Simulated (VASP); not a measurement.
Here is a VASP 6.6.1 calculation.

File POSCAR:

```
PtI
1.0
   -0.0251640000      3.1015860000      3.0923770000
    3.0382690000     -0.0109950000      3.0782080000
    3.0025960000      3.0517460000      0.0246770000
Pt I
1 1
Direct
    0.4706370000      0.5014410000      0.5507310000
    0.9693400000      0.9845630000      0.0429270000
```

The input INCAR.step1:

```
SYSTEM = PtI
PREC = Accurate
ENCUT = 550
ISMEAR = -1
SIGMA = 0.1
LREAL = .FALSE.
LASPH = .TRUE.
NELM = 120
NBANDS = 16
GGA = PE
ALGO = Normal
EDIFF = 1E-5
LWAVE = .TRUE.
LCHARG = .FALSE.
GGA_COMPAT = .FALSE.
```

INCAR.step2

```
SYSTEM = PtI
PREC = Accurate
ENCUT = 550
EDIFF = 1E-6
ISMEAR = -1
SIGMA = 0.1
LREAL = .FALSE.
LASPH = .TRUE.
NELM = 120
ALGO = Normal
ISIF = 2
LWAVE = .FALSE.
LCHARG = .FALSE.
METAGGA = R2SCAN
LMIXTAU = .TRUE.
NBANDS = 16
ISTART = 1
GGA_COMPAT = .FALSE.
```

File KPOINTS:

```
Automatic mesh
0
Gamma
  5 5 5
  0.5 0.5 0
```

Potentials or basis: VASP PAW PBE potentials, release 64 (Pt, I).

Command:

```console
$ cat potpaw_PBE.64/Pt/POTCAR potpaw_PBE.64/I/POTCAR > POTCAR
$ cp INCAR.step1 INCAR
$ mpirun -np 1 vasp_std > vasp.out
$ cp INCAR.step2 INCAR
$ mpirun -np 1 vasp_std > vasp.out
```

(1) Estimate the pressure.

(2) What does it give for the largest force?

(3) Estimate the band gap on the k mesh.

Answers

(1) -12.1 GPa.

(2) 0.099 eV/Å.

(3) zero (an odd number of electrons rules out a gap without spin polarisation).

Caveat: the cell stands under tension; the PAW data sets were made with another functional, which shifts forces and pressure a little; spin-orbit coupling is left out, which moves the levels of the heavy elements; an odd number of electrons without spin polarisation forces a metal; a magnetic or distorted state may lie lower.

The r2SCAN single point behind this (2 atoms in its input) took 2.1 min on one MPI rank of Intel Xeon (Emerald Rapids). The host was shared, so the time is rough.
